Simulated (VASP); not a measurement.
Crystal: Ni.

```
Ni
1.0
     0.00000    1.77565    1.77565
     1.77565    0.00000    1.77565
     1.77565    1.77565    0.00000
Ni
1
Cartesian
  0.0000 0.0000 0.0000
```

Base run:

```yaml
Program: VASP 6.6.1
Functional: r2SCAN
Potentials_or_basis: VASP PAW PBE potentials, release 64 (Ni)
Cutoff: 520 eV
k_mesh: 13 × 13 × 13
Occupations: fermi-dirac, width 0.1 eV
Spin: no spin polarisation
```

Its results: band gap on the k mesh zero (band 5 reaches 8.72 eV, above the bottom of band 6 at 7.73 eV); pressure -13.2 GPa.

Problem. The run is repeated on the same cell with these changes: cutoff from 520 eV to 660 eV; k mesh from 13 × 13 × 13 to 7 × 7 × 7. What comes out?

Solution. Band gap on the k mesh zero (band 5 reaches 8.67 eV, above the bottom of band 6 at 7.74 eV); pressure -13.7 GPa.

Caveats: some runs use coarse meshes; the PAW data sets were made with another functional, which shifts forces and pressure a little; the run has no spin polarisation.

Time and hardware: of two timed runs behind this (r2SCAN single point), the shorter took 19 s of wall time and the longer 20 s, on one MPI rank of AMD EPYC 7R43 (Zen 3) or Intel Xeon 6975P-C (Granite Rapids). Launch command: `mpirun -np 1 vasp_std > vasp.out`. The hosts were shared, so the times are rough.
